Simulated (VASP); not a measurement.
# TePb (Fm-3m) in VASP: relaxation of cell and atoms with LDA

Aim: the relaxation of cell and atoms of TePb with LDA.

Program: VASP 6.6.1. These are calculated values, not measurements. Logs are shortened: lines on timing, memory, paths and dates and some standing lists are left out, and cuts for length are marked.

## 1. The cell of the first run

Symmetry: Fm-3m, No. 225, cubic system. The conventional cell has a = 6.381 Å, b = 6.381 Å, c = 6.381 Å, α = 90.00°, β = 90.00°, γ = 90.00°. Pb (site symmetry m-3m) has 6 Te at 3.19 Å within 4.2 Å. Within 4.2 Å of Te (site symmetry m-3m) lie 6 Pb at 3.19 Å.

## 2. Relaxation of cell and atoms, LDA

Contents of INCAR:

```
ALGO     = Normal         # electronic algorithm
EDIFF    = 1E-7           # SCF threshold, eV
EDIFFG   = -0.002         # ionic threshold
ENCUT    = 500            # plane-wave cutoff, eV
GGA      = CA             # functional
GGA_COMPAT= F            
IBRION   = 2              # ionic algorithm
ISIF     = 3              # what is computed and relaxed
ISMEAR   = 0              # smearing method
LASPH    = T              # aspherical terms in the spheres
LCHARG   = F              # write CHGCAR
LREAL    = F              # projectors in reciprocal space
LWAVE    = F              # write WAVECAR
NELM     = 120            # most SCF steps
NELMIN   = 4            
NSW      = 100            # ionic steps
PREC     = Accurate       # precision mode
SIGMA    = 0.02           # smearing width, eV
```

Contents of KPOINTS:

```
k-points
0
Gamma
  10 10 10
```

Contents of POSCAR:

```
TePb
1.0
    0.0000000000      3.1904425242      3.1904425242
    3.1904425242      0.0000000000      3.1904425242
    3.1904425242      3.1904425242      0.0000000000
Pb Te
1 1
Direct
    0.0000000000      0.0000000000      0.0000000000
    0.5000000000      0.5000000000      0.5000000000
```

Potentials or basis: VASP PAW LDA potentials, release 64 (Pb_d, Te).

On the command line:

```
$ cat potpaw_LDA.64/Pb_d/POTCAR potpaw_LDA.64/Te/POTCAR > POTCAR
$ mpirun -np 1 vasp_std > vasp.out
```

OUTCAR:

```text
EDIFF = 1E-7
   EDIFFG = -0.002
   ENCUT = 500
   GGA = CA
   IBRION = 2
   ISIF = 3
   ISMEAR = 0
   LASPH = T
   LREAL = F
   NELM = 120
   NELMIN = 4
   NSW = 100
   PREC = Accurate

 ion  position               nearest neighbor table
   1  0.000  0.000  0.000-   2 3.19   2 3.19   2 3.19   2 3.19   2 3.19   2 3.19
   2  0.500  0.500  0.500-   1 3.19   1 3.19   1 3.19   1 3.19   1 3.19   1 3.19

  LATTYP: Found a face centered cubic cell.
 ALAT       =     6.3808850484

  Lattice vectors:

 A1 = (   0.0000000000,   3.1904425242,   3.1904425242)
 A2 = (   3.1904425242,   0.0000000000,   3.1904425242)
 A3 = (   3.1904425242,   3.1904425242,   0.0000000000)

Analysis of symmetry for initial positions (statically):
=====================================================================
 Subroutine PRICEL returns:
 Original cell was already a primitive cell.

 Routine SETGRP: Setting up the symmetry group for a
 face centered cubic supercell.

 Subroutine GETGRP returns: Found 48 space group operations
 (whereof 48 operations were pure point group operations)
 out of a pool of 48 trial point group operations.

The static configuration has the point symmetry O_h .

Analysis of symmetry for dynamics (positions and initial velocities):
=====================================================================
 Subroutine PRICEL returns:
 Original cell was already a primitive cell.

 Routine SETGRP: Setting up the symmetry group for a
 face centered cubic supercell.

 Subroutine GETGRP returns: Found 48 space group operations
 (whereof 48 operations were pure point group operations)
 out of a pool of 48 trial point group operations.

The dynamic configuration has the point symmetry O_h .

 Subroutine INISYM returns: Found 48 space group operations
 (whereof 48 operations are pure point group operations),
 and found     1 'primitive' translations

----------------------------------------------------------------------------------------

                                     Primitive cell

  volume of cell :      64.9505

  direct lattice vectors                    reciprocal lattice vectors
     0.000000000  3.190442524  3.190442524    -0.156718072  0.156718072  0.156718072
     3.190442524  0.000000000  3.190442524     0.156718072 -0.156718072  0.156718072
     3.190442524  3.190442524  0.000000000     0.156718072  0.156718072 -0.156718072

  length of vectors
     4.511967088  4.511967088  4.511967088     0.271443663  0.271443663  0.271443663

  position of ions in fractional coordinates (direct lattice)
     0.000000000  0.000000000  0.000000000
     0.500000000  0.500000000  0.500000000

  ion indices of the primitive-cell ions
   primitive index   ion index
                 1           1
                 2           2

----------------------------------------------------------------------------------------

 KPOINTS: k-points

Automatic generation of k-mesh.
 Grid dimensions read from file:
 generate k-points for:   10   10   10

 Generating k-lattice:

  Cartesian coordinates                     Fractional coordinates (reciprocal lattice)
    -0.015671807  0.015671807  0.015671807     0.100000000  0.000000000  0.000000000
     0.015671807 -0.015671807  0.015671807     0.000000000  0.100000000  0.000000000
     0.015671807  0.015671807 -0.015671807     0.000000000  0.000000000  0.100000000

  Length of vectors
     0.027144366  0.027144366  0.027144366

  Shift w.r.t. Gamma in fractional coordinates (k-lattice)
     0.000000000  0.000000000  0.000000000

 Subroutine IBZKPT returns following result:
 ===========================================

 Found     47 irreducible k-points:

 Following reciprocal coordinates:
            Coordinates               Weight
  0.000000  0.000000  0.000000      1.000000
  0.100000  0.000000  0.000000      8.000000
  0.200000  0.000000  0.000000      8.000000
  0.300000  0.000000  0.000000      8.000000
  0.400000  0.000000  0.000000      8.000000
  0.500000  0.000000  0.000000      4.000000
[... 16 lines left out ...]
  0.300000  0.300000  0.000000      6.000000
  0.400000  0.300000  0.000000     24.000000
 [... further k-points ...]
   k-points           NKPTS =     47   k-points in BZ     NKDIM =     47   number of bands    NBANDS=     14
   number of dos      NEDOS =    301   number of ions     NIONS =      2
   total plane-waves  NPLWV =  46656
   dimension x,y,z NGX =    36 NGY =   36 NGZ =   36
   dimension x,y,z NGXF=    72 NGYF=   72 NGZF=   72
   ions per type =               1   1
   NGX,Y,Z   is equivalent  to a cutoff of  13.26, 13.26, 13.26 a.u.
   NGXF,Y,Z  is equivalent  to a cutoff of  26.53, 26.53, 26.53 a.u.
 SYSTEM =  unknown system
   PREC   = accura    normal or accurate (medium, high low for compatibility)
   ISTART =      0    job   : 0-new  1-cont  2-samecut
   ICHARG =      2    charge: 1-file 2-atom 10-const
   ISPIN  =      1    spin polarized calculation?
   LNONCOLLINEAR =      F non collinear calculations
   LSORBIT =      F    spin-orbit coupling
   LASPH  =      T    aspherical Exc in radial PAW
   ENCUT  =  500.0 eV  36.75 Ry    6.06 a.u.   8.23  8.23  8.23*2*pi/ulx,y,z
   NELM   =    120;   NELMIN=  4; NELMDL= -5     # of ELM steps
   EDIFF  = 0.1E-06   stopping-criterion for ELM
   LREAL  =      F    real-space projection
   EDIFFG = -.2E-02   stopping-criterion for IOM
   NSW    =    100    number of steps for IOM
   IBRION =      2    ionic relax: 0-MD 1-quasi-New 2-CG
   NFREE  =      1    steps in history (QN), initial steepest desc. (CG)
   ISIF   =      3    stress and relaxation
   ISYM   =      2    0-nonsym 1-usesym 2-fastsym
   POTIM  = 0.5000    time-step for ionic-motion
   TEBEG  =    0.0;   TEEND  =   0.0 temperature during run
   PSTRESS=    0.0 pullay stress
   NELECT =      20.0000    total number of electrons
   NUPDOWN=      -1.0000    fix difference up-down
   EMIN   =  10.00;   EMAX   =-10.00  energy-range for DOS
   EFERMI =   0.00;   METHOD = LEGACY
   ISMEAR =     0;   SIGMA  =   0.02  broadening in eV -4-tet -1-fermi 0-gaus
   EFERMI_NEDOS =   21; number of points for ismear=-14 and -15
   IALGO  =     38    algorithm
   IMIX   =      4    mixing-type and parameters
     AMIX     =   0.40;   BMIX     =  1.00
     AMIX_MAG =   1.60;   BMIX_MAG =  1.00
  volume/ion in A,a.u.               =      32.48       219.15
  Fermi-wavevector in a.u.,A,eV,Ry     =   1.105496  2.089085 16.627976  1.222122
  Thomas-Fermi vector in A             =   2.241984
   LORBIT       =      0    0 simple, 1 ext, 2 COOP (PROOUT), +10 PAW based schemes
   GGA     = CA    functional components
   LHFCALC =     F    Hartree Fock is set to
   AEXX    =    0.0000 exact exchange contribution
   IVDW    =     0    specifies the selected vdW correction
   LEPSILON=     F    determine dielectric tensor
   LRPA    =     F    only Hartree local field effects (RPA)
 conjugate gradient relaxation of ions
 non-spin polarized calculation
 Gauss-broadening in eV      SIGMA  =   0.02
  energy-cutoff  :      500.00
  volume of cell :       64.95
 maximum number of plane-waves:      1676
 NGX is ok and might be reduce to    36

--------------------------------------- Ionic step        1  -------------------------------------------

 number of electron      19.9999999 magnetization

 Free energy of the ion-electron system (eV)
  ---------------------------------------------------
  ext. energy  EPLUGINS =         0.00000000
  ---------------------------------------------------
  free energy    TOTEN  =        -8.77506878 eV

  energy without entropy =       -8.77506878  energy(sigma->0) =       -8.77506878

------------------------ aborting loop because EDIFF is reached ----------------------------------------

  FORCE on cell =-STRESS in cart. coord.  units (eV):
  Direction    XX          YY          ZZ          XY          YZ          ZX
  --------------------------------------------------------------------------------------
  -------------------------------------------------------------------------------------
  Total        0.0229177      0.0229177      0.0229177      0.0000000      0.0000000     -0.0000000
  in kB        0.5653249      0.5653249      0.5653249      0.0000000      0.0000000     -0.0000000
  external PRESSURE =       0.5653249 kB  Pullay stress =       0.0000000 kB

 VOLUME and BASIS-vectors are now :
 -----------------------------------------------------------------------------
  energy-cutoff  :      500.00
  volume of cell :       64.95
      direct lattice vectors                 reciprocal lattice vectors
     0.000000000  3.190442524  3.190442524    -0.156718072  0.156718072  0.156718072
     3.190442524  0.000000000  3.190442524     0.156718072 -0.156718072  0.156718072
     3.190442524  3.190442524  0.000000000     0.156718072  0.156718072 -0.156718072
[... 73 lines left out ...]
 POSITION                                       TOTAL-FORCE (eV/Angst)
 -----------------------------------------------------------------------------------
     -0.00000      0.00000      0.00000         0.000000      0.000000      0.000000
      3.19191      3.19191      3.19191        -0.000000     -0.000000     -0.000000
 -----------------------------------------------------------------------------------
    total drift:                                0.000000      0.000000      0.000000

  FREE ENERGIE OF THE ION-ELECTRON SYSTEM (eV)
  ---------------------------------------------------
  free  energy   TOTEN  =        -8.7750866919 eV

  energy  without entropy=       -8.7750866919  energy(sigma->0) =       -8.77508669

--------------------------------------- Ionic step        4  -------------------------------------------

 number of electron      19.9999999 magnetization

 Free energy of the ion-electron system (eV)
  ---------------------------------------------------
  ext. energy  EPLUGINS =         0.00000000
  ---------------------------------------------------
  free energy    TOTEN  =        -8.77508639 eV

  energy without entropy =       -8.77508639  energy(sigma->0) =       -8.77508639

 E-fermi :   6.0063     XC(G=0):  -9.7362

 val. band max:        5.9103719389   @ k =   0.5000   0.0000   0.0000
 cond. band min:       6.4677589361   @ k =   0.5000   0.0000   0.0000
 fundamental gap:      0.5573869972
 Fermi energy:         6.0063276654

 k-point     1 :       0.0000    0.0000    0.0000
  band No.  band energies     occupation
      1     -10.8333      2.00000
      2     -10.8333      2.00000
      3     -10.8165      2.00000
      4     -10.8165      2.00000
      5     -10.8165      2.00000
      6      -6.4644      2.00000
      7       0.3232      2.00000
      8       4.4151      2.00000
      9       4.4151      2.00000
     10       4.4151      2.00000
     11       9.9311      0.00000
     12       9.9311      0.00000
     13       9.9311      0.00000
     14      11.5992      0.00000

 k-point     2 :       0.1000    0.0000    0.0000
  band No.  band energies     occupation
      1     -10.8347      2.00000
      2     -10.8347      2.00000
      3     -10.8163      2.00000
      4     -10.8150      2.00000
      5     -10.8150      2.00000
      6      -6.3739      2.00000
      7       0.0003      2.00000
      8       4.4424      2.00000
      9       4.4424      2.00000
     10       4.6056      2.00000
[... 362 lines left out ...]
 k-point    24 :       0.4000    0.3000    0.0000
  band No.  band energies     occupation
      1     -10.8879      2.00000
      2     -10.8254      2.00000
      3     -10.8244      2.00000
      4     -10.7935      2.00000
      5     -10.7923      2.00000
      6      -5.1193      2.00000
      7      -1.5975      2.00000
      8       2.5559      2.00000
      9       3.2279      2.00000
     10       3.3070      2.00000
     11       9.4537      0.00000
     12      10.3439      0.00000
     13      10.5208      0.00000
     14      10.7599      0.00000

 [... further k-points ...]

------------------------ aborting loop because EDIFF is reached ----------------------------------------

  FORCE on cell =-STRESS in cart. coord.  units (eV):
  Direction    XX          YY          ZZ          XY          YZ          ZX
  --------------------------------------------------------------------------------------
  -------------------------------------------------------------------------------------
  Total        0.0006118      0.0006118      0.0006118     -0.0000000     -0.0000000      0.0000000
  in kB        0.0150732      0.0150732      0.0150732     -0.0000000     -0.0000000      0.0000000
  external PRESSURE =       0.0150732 kB  Pullay stress =       0.0000000 kB

 VOLUME and BASIS-vectors are now :
 -----------------------------------------------------------------------------
  energy-cutoff  :      500.00
  volume of cell :       65.03
      direct lattice vectors                 reciprocal lattice vectors
    -0.000000000  3.191686767  3.191686767    -0.156656977  0.156656977  0.156656977
     3.191686767  0.000000000  3.191686767     0.156656977 -0.156656977  0.156656977
     3.191686767  3.191686767 -0.000000000     0.156656977  0.156656977 -0.156656977

 POSITION                                       TOTAL-FORCE (eV/Angst)
 -----------------------------------------------------------------------------------
      0.00000      0.00000      0.00000         0.000000     -0.000000      0.000000
      3.19169      3.19169      3.19169        -0.000000      0.000000     -0.000000
 -----------------------------------------------------------------------------------
    total drift:                               -0.000000      0.000000      0.000000

  FREE ENERGIE OF THE ION-ELECTRON SYSTEM (eV)
  ---------------------------------------------------
  free  energy   TOTEN  =        -8.7750863906 eV

  energy  without entropy=       -8.7750863906  energy(sigma->0) =       -8.77508639

 reached required accuracy - stopping structural energy minimisation
```

Run time: 90 s. Hardware: 1 thread of Intel Xeon (Emerald Rapids), shared host; peak memory 0.19 GiB.

What came out:

| Quantity | Value |
| --- | --- |
| Free energy | -8.7751 eV |
| Relaxed volume | 32.51 Å³/atom |
| Relaxed cell | a = 4.514 Å, b = 4.514 Å, c = 4.514 Å, α = 60.00°, β = 60.00°, γ = 60.00° |
| Space group after relaxing (to 0.1 Å) | Fm-3m (No. 225) |
| Energy gained by relaxing | 0.0 meV/atom |
| Ionic steps | 4 |
| Pressure after relaxing | 0.0 GPa |
| Band gap on the k mesh | 0.56 eV |

Final structure:
```xyz
2
Lattice="0.0000 3.1917 3.1917 3.1917 0.0000 3.1917 3.1917 3.1917 0.0000" Properties=species:S:1:pos:R:3 pbc="T T T"
Pb    0.0000    0.0000    0.0000
Te    3.1917    3.1917    3.1917
```

Caveat: spin-orbit coupling is left out, which moves the levels of the heavy elements. A k mesh can miss the band edges.
